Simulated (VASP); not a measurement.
# Ti (P6_3/mmc) in VASP: single point with PBE

Aim: the single point of Ti with PBE.

All numbers are computed with VASP 6.6.1; they aren't measurements. Logs are shortened: lines on timing, memory, paths and dates and some standing lists are left out, and cuts for length are marked.

### 1 The cell of the first run

Symmetry: P6_3/mmc, No. 194, hexagonal system. Conventional cell: a = 2.939 Å, b = 2.939 Å, c = 4.649 Å, α = 90.00°, β = 90.00°, γ = 120.00°. Ti (site symmetry -6m2) has 12 Ti at 2.88 to 2.94 Å within 3.8 Å.

### 2 Single point, PBE

Input file INCAR:

```
SYSTEM = Ti
PREC = Accurate
ENCUT = 500
EDIFF = 1E-6
ISMEAR = 0
SIGMA = 0.1
LREAL = .False.
LASPH = .True.
NELM = 120
ALGO = Normal
ISIF = 2
LWAVE = .False.
LCHARG = .False.
GGA = PE
NBANDS = 19
GGA_COMPAT = .False.
```

Input file KPOINTS:

```
regular mesh
0
Gamma
  18 18 10
  0 0 0
```

Input file POSCAR:

```
Ti
1.0
    2.9387565290      0.0000000000      0.0000000000
   -1.4693782645      2.5450378096      0.0000000000
    0.0000000000      0.0000000000      4.6492623849
Ti
2
Direct
    0.3333333333      0.6666666667      0.2500000000
    0.6666666667      0.3333333333      0.7500000000
```

Potentials or basis: VASP PAW PBE potentials, release 64 (Ti_sv).

Command:

```
$ cat potpaw_PBE.64/Ti_sv/POTCAR > POTCAR
$ mpirun -np 1 vasp_std > vasp.out
```

OUTCAR:

```text
SYSTEM = Ti
   PREC = Accurate
   ENCUT = 500
   EDIFF = 1E-6
   ISMEAR = 0
   LREAL = .False.
   LASPH = .True.
   NELM = 120
   ISIF = 2
   GGA = PE

 ion  position               nearest neighbor table
   1  0.333  0.667  0.250-   2 2.88   2 2.88   2 2.88   2 2.88   2 2.88   2 2.88
   2  0.667  0.333  0.750-   1 2.88   1 2.88   1 2.88   1 2.88   1 2.88   1 2.88

  LATTYP: Found a hexagonal cell.
 ALAT       =     2.9387565290
 C/A-ratio  =     1.5820508909

  Lattice vectors:

 A1 = (   2.9387565290,   0.0000000000,   0.0000000000)
 A2 = (  -1.4693782645,   2.5450378096,   0.0000000000)
 A3 = (   0.0000000000,   0.0000000000,   4.6492623849)

Analysis of symmetry for initial positions (statically):
=====================================================================
 Subroutine PRICEL returns:
 Original cell was already a primitive cell.

 Routine SETGRP: Setting up the symmetry group for a
 hexagonal supercell.

 Subroutine GETGRP returns: Found 24 space group operations
 (whereof 12 operations were pure point group operations)
 out of a pool of 24 trial point group operations.

The static configuration has the point symmetry D_3d.
 The point group associated with its full space group is D_6h.

Analysis of symmetry for dynamics (positions and initial velocities):
=====================================================================
 Subroutine PRICEL returns:
 Original cell was already a primitive cell.

 Routine SETGRP: Setting up the symmetry group for a
 hexagonal supercell.

 Subroutine GETGRP returns: Found 24 space group operations
 (whereof 12 operations were pure point group operations)
 out of a pool of 24 trial point group operations.

The dynamic configuration has the point symmetry D_3d.
 The point group associated with its full space group is D_6h.

 Subroutine INISYM returns: Found 24 space group operations
 (whereof 12 operations are pure point group operations),
 and found     1 'primitive' translations

----------------------------------------------------------------------------------------

                                     Primitive cell

  volume of cell :      34.7730

  direct lattice vectors                    reciprocal lattice vectors
[... 70 lines left out ...]
   number of dos      NEDOS =    301   number of ions     NIONS =      2
   total plane-waves  NPLWV =  20736
   dimension x,y,z NGX =    24 NGY =   24 NGZ =   36
   dimension x,y,z NGXF=    48 NGYF=   48 NGZF=   72
   ions per type =               2
   NGX,Y,Z   is equivalent  to a cutoff of  13.58, 13.58, 12.87 a.u.
   NGXF,Y,Z  is equivalent  to a cutoff of  27.15, 27.15, 25.75 a.u.
 SYSTEM =  Ti
   PREC   = accura    normal or accurate (medium, high low for compatibility)
   ISTART =      0    job   : 0-new  1-cont  2-samecut
   ICHARG =      2    charge: 1-file 2-atom 10-const
   ISPIN  =      1    spin polarized calculation?
   LNONCOLLINEAR =      F non collinear calculations
   LSORBIT =      F    spin-orbit coupling
   LASPH  =      T    aspherical Exc in radial PAW
   ENCUT  =  500.0 eV  36.75 Ry    6.06 a.u.   5.36  5.36  8.48*2*pi/ulx,y,z
   NELM   =    120;   NELMIN=  2; NELMDL= -5     # of ELM steps
   EDIFF  = 0.1E-05   stopping-criterion for ELM
   LREAL  =      F    real-space projection
[... 7 lines left out ...]
   TEBEG  =    0.0;   TEEND  =   0.0 temperature during run
   PSTRESS=    0.0 pullay stress
   NELECT =      24.0000    total number of electrons
   NUPDOWN=      -1.0000    fix difference up-down
   EMIN   =  10.00;   EMAX   =-10.00  energy-range for DOS
   EFERMI =   0.00;   METHOD = LEGACY
   ISMEAR =     0;   SIGMA  =   0.10  broadening in eV -4-tet -1-fermi 0-gaus
   EFERMI_NEDOS =   21; number of points for ismear=-14 and -15
   IALGO  =     38    algorithm
   IMIX   =      4    mixing-type and parameters
     AMIX     =   0.40;   BMIX     =  1.00
     AMIX_MAG =   1.60;   BMIX_MAG =  1.00
  volume/ion in A,a.u.               =      17.39       117.33
  Fermi-wavevector in a.u.,A,eV,Ry     =   1.446765  2.733989 28.478742  2.093128
  Thomas-Fermi vector in A             =   2.564796
   LORBIT       =      0    0 simple, 1 ext, 2 COOP (PROOUT), +10 PAW based schemes
   GGA     = PE    functional components
   LHFCALC =     F    Hartree Fock is set to
   AEXX    =    0.0000 exact exchange contribution
   IVDW    =     0    specifies the selected vdW correction
   LEPSILON=     F    determine dielectric tensor
   LRPA    =     F    only Hartree local field effects (RPA)
 non-spin polarized calculation
 Gauss-broadening in eV      SIGMA  =   0.10
  energy-cutoff  :      500.00
  volume of cell :       34.77
 maximum number of plane-waves:       911
 NGX is ok and might be reduce to    24

 number of electron      24.0000002 magnetization

 Free energy of the ion-electron system (eV)
  ---------------------------------------------------
  ext. energy  EPLUGINS =         0.00000000
  ---------------------------------------------------
  free energy    TOTEN  =       -15.67700351 eV

  energy without entropy =      -15.66758672  energy(sigma->0) =      -15.67229512

 E-fermi :   8.3357     XC(G=0): -11.4925

 val. band max:        8.3259773400   @ k =   0.1667   0.0000   0.1000
 cond. band min:       8.3521310167   @ k =   0.0556   0.0000   0.5000
 fundamental gap:      0.0261536767
 Fermi energy:         8.3357100305

 k-point     1 :       0.0000    0.0000    0.0000
  band No.  band energies     occupation
      1     -48.5381      2.00000
      2     -48.4016      2.00000
      3     -25.1265      2.00000
      4     -24.4844      2.00000
      5     -24.4844      2.00000
      6     -24.4194      2.00000
[... 505 lines left out ...]
      6     -24.6490      2.00000
[... 11 lines left out ...]
     18      11.8035      0.00000
     19      12.5328      0.00000

 [... further k-points ...]
[... 5 lines left out ...]
  --------------------------------------------------------------------------------------
  -------------------------------------------------------------------------------------
  Total       -0.0570048     -0.0570048     -0.0578531     -0.0000000      0.0000000      0.0000000
  in kB       -2.6265164     -2.6265164     -2.6656041     -0.0000000      0.0000000      0.0000000
  external PRESSURE =      -2.6395456 kB  Pullay stress =       0.0000000 kB

 VOLUME and BASIS-vectors are now :
 -----------------------------------------------------------------------------
  energy-cutoff  :      500.00
  volume of cell :       34.77
      direct lattice vectors                 reciprocal lattice vectors
     2.938756529  0.000000000  0.000000000     0.340279976  0.196460736  0.000000000
    -1.469378264  2.545037810  0.000000000     0.000000000  0.392921471  0.000000000
     0.000000000  0.000000000  4.649262385     0.000000000  0.000000000  0.215087882

 POSITION                                       TOTAL-FORCE (eV/Angst)
 -----------------------------------------------------------------------------------
     -0.00000      1.69669      1.16232        -0.000000      0.000000      0.000000
      1.46938      0.84835      3.48695         0.000000      0.000000      0.000000
 -----------------------------------------------------------------------------------
    total drift:                               -0.000000      0.000000     -0.000000

  FREE ENERGIE OF THE ION-ELECTRON SYSTEM (eV)
  ---------------------------------------------------
  free  energy   TOTEN  =       -15.6770035093 eV

  energy  without entropy=      -15.6675867216  energy(sigma->0) =      -15.67229512
```

OSZICAR:

```text
N       E                     dE             d eps       ncg     rms          rms(c)
DAV:   1     0.261100972862E+03    0.26110E+03   -0.12801E+04  8444   0.154E+03
DAV:   2     0.126274880378E+02   -0.24847E+03   -0.24444E+03  8639   0.437E+02
DAV:   3    -0.164932293780E+02   -0.29121E+02   -0.28769E+02 15672   0.123E+02
DAV:   4    -0.177062563586E+02   -0.12130E+01   -0.12114E+01  9718   0.260E+01
DAV:   5    -0.177628304018E+02   -0.56574E-01   -0.56568E-01 12606   0.404E+00    0.118E+01
DAV:   6    -0.156734132669E+02    0.20894E+01   -0.76005E+00  9783   0.276E+01    0.296E+00
DAV:   7    -0.156583182183E+02    0.15095E-01   -0.70714E-01 12728   0.610E+00    0.207E+00
DAV:   8    -0.156845181109E+02   -0.26200E-01   -0.19874E-01  9280   0.513E+00    0.698E-01
DAV:   9    -0.156765847536E+02    0.79334E-02   -0.44455E-02  9562   0.213E+00    0.680E-02
DAV:  10    -0.156769800070E+02   -0.39525E-03   -0.31701E-03 12223   0.334E-01    0.765E-02
DAV:  11    -0.156770153168E+02   -0.35310E-04   -0.10581E-04 10635   0.717E-02    0.382E-02
DAV:  12    -0.156770029778E+02    0.12339E-04   -0.39055E-05  9198   0.535E-02    0.241E-03
DAV:  13    -0.156770035093E+02   -0.53154E-06   -0.10286E-06  6505   0.859E-03
   1 F= -.15677004E+02 E0= -.15672295E+02  d E =-.941679E-02
```

stdout:

```text
POSCAR found type information on POSCAR Ti
 POSCAR found :  1 types and       2 ions
 scaLAPACK will be used
 LDA part: xc-table for (Slater+PW92), standard interpolation
 POSCAR, INCAR and KPOINTS ok, starting setup
 FFT: planning ... GRIDC
 FFT: planning ... GRID_SOFT
 FFT: planning ... GRID
 WAVECAR not read
 entering main loop
```

Run time: 2.8 min. Hardware: 1 thread of Intel Xeon 8481C, shared host; peak memory 0.24 GiB.

What came out:

```yaml
Free_energy: -15.6770 eV
Pressure: -0.3 GPa
Band_gap_on_the_k_mesh: zero (bands 12 and 13 overlap by 1.10 eV)
```

Levels at points of the mesh, in eV from the Fermi level:
| k point | band 9 | band 10 | band 11 | band 12 | band 13 | band 14 | band 15 | band 16 |
| --- | --- | --- | --- | --- | --- | --- | --- | --- |
| (0.00, 0.00, 0.00) | -6.22 | -2.70 | 0.76 | 0.76 | 0.77 | 0.88 | 1.26 | 1.26 |
| (0.50, 0.00, 0.00) | -2.36 | -2.16 | -1.85 | -0.65 | 0.46 | 0.62 | 1.17 | 3.32 |
| (0.00, 0.00, 0.50) | -4.36 | -4.36 | 0.08 | 0.08 | 0.67 | 0.67 | 0.67 | 0.67 |
| (0.50, 0.00, 0.50) | -2.55 | -2.55 | -0.82 | -0.82 | 1.31 | 1.31 | 1.71 | 1.71 |

The gap in the log of VASP goes by the Fermi energy; the results here count the filled bands.